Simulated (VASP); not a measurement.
A run of VASP 6.6.1:

File INCAR:

```
SYSTEM = K
ALGO = Normal ; EDIFF = 1E-6
ENCUT = 520 ; GGA = PS
ISIF = 2 ; ISMEAR = -1
LASPH = .TRUE. ; LCHARG = .FALSE.
LREAL = .FALSE. ; LWAVE = .FALSE.
NBANDS = 16 ; NELM = 60
PREC = Accurate ; SIGMA = 0.1
```

Contents of KPOINTS:

```
k-points
0
G
  9 9 5
  0 0 0
```

Contents of POSCAR:

```
K
1.0
    4.7161955309      0.0000000000      0.0000000000
   -2.3580977654      4.0843451389      0.0000000000
    0.0000000000      0.0000000000      7.7015473019
K
2
Direct
    0.3333333333      0.6666666667      0.2500000000
    0.6666666667      0.3333333333      0.7500000000
```

Potentials or basis: VASP PAW PBE potentials, release 64 (K_sv).

Launch:

```bash
$ cat potpaw_PBE.64/K_sv/POTCAR > POTCAR
$ mpirun -np 1 vasp_std > vasp.out
```

Hardware: 1 thread of Intel(R) Xeon(R) Platinum 8488C (Sapphire Rapids) (shared host).

Estimate the wall time of this run.

Run time: 49 s on 1 thread of Intel(R) Xeon(R) Platinum 8488C (Sapphire Rapids) (shared host), peak memory 0.27 GiB. Counts: scf iterations 12, k points 36.
